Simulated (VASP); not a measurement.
Mg2BeS3: relaxation of cell and atoms with PBEsol

The system is Mg2BeS3.

```
Mg Be S
1.0
     5.31390   -2.24560    0.00000
     5.31390    2.24560    0.00000
    -5.08479    0.00000    5.33921
Mg Be S
2 1 3
Direct
  0.54192 0.54192 0.79209
  0.45683 0.45683 0.20800
  0.16689 0.16689 0.60598
  0.83998 0.83998 0.39711
  0.83476 0.83476 0.77885
  0.15963 0.15963 0.21798
```

| Item | Value |
| --- | --- |
| Program | VASP 6.6.1 |
| Task | relaxation of cell and atoms |
| Functional | PBEsol |
| Potentials or basis | VASP PAW PBE potentials, release 64 (Mg, Be, S) |
| Cutoff | 600 eV |
| k mesh | 6 × 6 × 4 |
| Occupations | fermi-dirac, width 0.03 eV |
| Spin | no spin polarisation |
| Dipole correction | no |
| Further INCAR settings | ALGO = Normal; EDIFF = 1e-07; IBRION = 2; EDIFFG = -0.01; NSW = 100; ISIF = 3 |

```
Relaxed volume                        : 18.94 Å³/atom
Relaxed cell                          : a = 6.838 Å, b = 6.838 Å, c = 6.209 Å, α = 125.23°, β = 125.23°, γ = 29.17°
Space group after relaxing (to 0.1 Å) : Cm (No. 8)
Energy gained by relaxing             : 1291.0 meV/atom
Ionic steps                           : 41
Pressure after relaxing               : 0.0 GPa
Largest force after relaxing          : 0.004 eV/Å
Band gap on the k mesh                : 2.57 eV (least direct gap 3.09 eV)
```

Forces in eV/Å, atoms in the order of the input:
```
Mg  -0.002  0.000 -0.001
Mg   0.002  0.000  0.000
Be   0.002  0.000 -0.002
S    0.001  0.000  0.000
S   -0.004  0.000  0.002
S    0.000  0.000  0.001
```

Step by step:
| step | energy change (eV) | largest force (eV/Å) | pressure (GPa) | volume (Å³) |
| --- | --- | --- | --- | --- |
| 1 | 0.0000 | 3.2873 | -9.80 | 127.42 |
| 3 | -2.8953 | 3.4054 | 11.70 | 85.82 |
| 5 | -3.6115 | 2.3816 | 19.14 | 83.26 |
| 7 | -5.8101 | 2.6800 | 1.53 | 103.68 |
| 9 | -6.3955 | 1.5290 | -2.04 | 108.10 |
| 11 | -7.0630 | 1.1407 | -1.41 | 106.79 |
| 13 | -7.3267 | 0.8247 | 0.96 | 103.20 |
| 15 | -7.4196 | 0.6922 | -0.18 | 104.61 |
| 17 | -7.5283 | 0.4658 | -1.02 | 106.67 |
| 19 | -7.6395 | 0.4713 | 0.83 | 105.65 |
| 21 | -7.6897 | 0.2702 | 0.86 | 106.56 |
| 23 | -7.7046 | 0.2289 | -0.62 | 108.95 |
| 25 | -7.7178 | 0.0862 | 0.22 | 108.67 |
| 27 | -7.7314 | 0.1541 | 0.61 | 110.37 |
| 29 | -7.7383 | 0.1385 | -0.28 | 112.91 |
| 31 | -7.7420 | 0.0843 | 0.09 | 112.84 |
| 33 | -7.7439 | 0.1225 | 0.00 | 113.21 |
| 35 | -7.7454 | 0.0729 | -0.01 | 113.59 |
| 37 | -7.7460 | 0.0204 | 0.05 | 113.54 |
| 39 | -7.7460 | 0.0102 | -0.04 | 113.69 |
| 41 | -7.7461 | 0.0044 | 0.01 | 113.63 |

Final structure:
```
Mg Be S
1.0
     6.48456   -1.72214    1.32060
     6.48456    1.72214    1.32060
    -4.62197    0.00000    4.14627
Mg Be S
2 1 3
Direct
  0.58794 0.58794 0.86198
  0.43549 0.43549 0.14161
  0.15242 0.15242 0.55454
  0.97527 0.97527 0.49172
  0.75485 0.75485 0.79064
  0.09403 0.09403 0.15951
```

Levels at points of the mesh, in eV from the valence-band top:
```
           k point  band 9  band 10  band 11  band 12  band 13  band 14  band 15  band 16
(0.00, 0.00, 0.00)   -0.56    -0.55    -0.51    -0.05     3.09     4.43     5.60     6.16
(0.50, 0.00, 0.00)   -2.13    -1.66    -1.06    -0.52     2.57     3.63     4.24     5.21
(0.50, 0.50, 0.00)   -1.23    -0.80    -0.32     0.00     3.75     4.12     5.21     5.53
(0.00, 0.00, 0.50)   -1.50    -0.51    -0.34    -0.15     3.84     4.25     4.89     5.47
(0.50, 0.00, 0.50)   -2.07    -1.71    -1.26    -0.82     2.86     4.00     4.46     5.27
(0.50, 0.50, 0.50)   -1.62    -0.78    -0.45    -0.24     3.29     4.51     5.06     5.40
```

It took 98 min on 1 thread of Oxide Virtual Turin-like Processor (shared host), peak memory 0.49 GiB.

Caveat: a cell axis changed by over 15 % at a fixed basis, so the end point is rough; the PAW data sets were made with another functional, which shifts forces and pressure a little. A k mesh can miss the band edges.
